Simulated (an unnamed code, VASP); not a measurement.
GaN: VASP beside the unnamed code

```
Ga N
1.0
     2.24894   -2.24894    0.00000
     2.24894    0.00000   -2.24894
     9.37042    8.80841    8.80841
Ga N
6 6
Direct
  0.96703 0.96703 0.39580
  0.31425 0.31425 0.22913
  0.61981 0.61981 0.56247
  0.92538 0.92538 0.89580
  0.27260 0.27260 0.72913
  0.66146 0.66146 0.06247
  0.63023 0.63023 0.43747
  0.97744 0.97744 0.27080
  0.28301 0.28301 0.60413
  0.58858 0.58858 0.93747
  0.93579 0.93579 0.77080
  0.32466 0.32466 0.10413
```

Alike in both runs: task single point; functional r2SCAN; k mesh 10 × 10 × 2; occupations gaussian, width 0.05 eV; no spin polarisation.

|  | VASP | unnamed code |
| --- | --- | --- |
| version | VASP 6.6.1 | unnamed code |
| potentials or method | VASP PAW PBE potentials, release 64 (Ga_d, N), cutoff 520 eV | scalar-relativistic, plane waves, PAW |
| valence electrons in the cell | 108 | 108 |

```csv
,VASP,unnamed code,unnamed code less VASP
gap on the k mesh at the Fermi level (eV),1.99,2.00,+0.009
least direct gap on the mesh (eV),1.99,2.00,+0.009
pressure (GPa),0.8,-0.2,-1.07
"traceless stress, the component that is largest in VASP (GPa)",-2.48,-2.52,-0.038
rms of the force components (eV/Å),0.197,0.198,+0.0013
```

VASP's potentials were made for PBE, not for r2SCAN. Atom by atom the forces differ by 0.007 eV/Å (rms over components). With one functional, cell and mesh, what is left measures potentials, basis and numerics.

Run times:

- unnamed code: 89 s of wall time on 2 threads of an Intel Xeon at 2.5 GHz (Skylake/Cascade Lake), started by `dft run input.yaml --threads 2 --pin off --max-ram 5120MiB --backend cpu --events-out ev --progress --plain --runs-dir out`.

Each run was timed once on a host shared with other jobs, which can slow it. A time includes anything else that the run computed. The unnamed code was a development build. These times show the scale of the cost.
